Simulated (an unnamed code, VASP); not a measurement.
# One calculation of BP, two programs

```
CELL_PARAMETERS angstrom
0.00000 2.42563 2.25998
2.25998 0.00000 2.25998
2.25998 2.42563 0.00000
ATOMIC_POSITIONS crystal
B 0.00000 0.00000 0.00000
P 0.75000 0.75000 0.75000
```

Change from the starting cell: engineering shear strain xz +0.0000, normal strain along z +0.0733.

Alike in both runs: functional PBEsol; k mesh 10 × 10 × 10; occupations gaussian, width 0.05 eV; no spin polarisation.

The unnamed code relaxed the structure, and its values are those at the end. VASP's run is a single point on that final structure, the one shown.

```csv
,VASP,unnamed code
version,VASP 6.6.1,unnamed code
potentials or method,"VASP PAW PBE potentials, release 64 (B, P)","scalar-relativistic, plane waves, PAW"
plane-wave cutoff (eV),500,520
valence electrons in the cell,8,8
```

|  | VASP | unnamed code | unnamed code less VASP |
| --- | --- | --- | --- |
| gap on the k mesh at the Fermi level (eV) | 0.69 | 0.69 | +0.004 |
| least direct gap on the mesh (eV) | 2.93 | 2.94 | +0.005 |
| pressure (GPa) | -10.4 | -10.5 | -0.11 |

VASP's potentials were made for PBE, not for PBEsol. The functional is the same, so the differences come from potentials, cutoffs and numerics. The unnamed code's warnings: stress scf threshold loose.

How long it took:

- unnamed code: 3.2 s of wall time on 1 thread of an Arm Neoverse V2, started by `dft run input.yaml --threads 1 --pin off --max-ram 2048MiB --backend cpu --events-out ev --progress --plain --runs-dir out`.

Each run was timed once on a shared host, so it is rough. The unnamed code's time covers its whole relaxation. The unnamed code was a development build.
